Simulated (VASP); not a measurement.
Input of a VASP 6.6.1 run:

Contents of POSCAR:

```
KPt
1.0
    3.0008472788      0.0000000000      0.0000000000
   -1.5004236394      2.5988099763      0.0000000000
    0.0000000000      0.0000000000      5.3455780000
Pt K
1 1
Direct
    0.6666666667      0.3333333333      0.0000000000
    0.0000000000      0.0000000000      0.5000000000
```

File INCAR.step1:

```
PREC = Accurate ; ENCUT = 600
ISMEAR = -1 ; SIGMA = 0.05
LREAL = F ; LASPH = T
NELM = 60 ; GGA = PE
ALGO = Normal ; EDIFF = 1E-4
LWAVE = T ; LCHARG = F
```

File INCAR.step2:

```
PREC = Accurate ; ENCUT = 600
EDIFF = 1E-7 ; ISMEAR = -1
SIGMA = 0.05 ; LREAL = F
LASPH = T ; NELM = 60
ALGO = Normal ; ISIF = 3
LWAVE = F ; LCHARG = F
METAGGA = R2SCAN ; LMIXTAU = T
IBRION = 2 ; NSW = 60
EDIFFG = -0.01 ; PSTRESS = 100.0
ISTART = 1
```

File KPOINTS:

```
Automatic mesh
0
Gamma
  10 10 5
```

Potentials or basis: VASP PAW PBE potentials, release 64 (Pt, K_sv).

Command:

```sh
$ cat potpaw_PBE.64/Pt/POTCAR potpaw_PBE.64/K_sv/POTCAR > POTCAR
$ cp INCAR.step1 INCAR
$ mpirun -np 1 vasp_std > vasp.out
$ cp INCAR.step2 INCAR
$ mpirun -np 1 vasp_std > vasp.out
```

Task: Estimate the relaxed volume.

Result: 18.21 Å³/atom.

Task: Estimate the space group after relaxing (to 0.1 Å).

Result: P-6m2 (No. 187).

Final structure:
```
Pt K
1.0
     2.85415    0.00000    0.00000
    -1.42708    2.47177    0.00000
     0.00000    0.00000    5.16208
Pt K
1 1
Cartesian
  1.4271 0.8239 0.0000
  0.0000 0.0000 2.5810
```

Caveat: the cell is relaxed towards a set pressure, so the run minimises the enthalpy, not the energy; the PAW data sets were made with another functional, which shifts forces and pressure a little.

Run time: the r2SCAN cell relaxation behind this (2 atoms in its input) took 7.6 min (wall time) on one MPI rank of Intel Xeon 6975P-C. The host was shared with other jobs, which can slow a run.
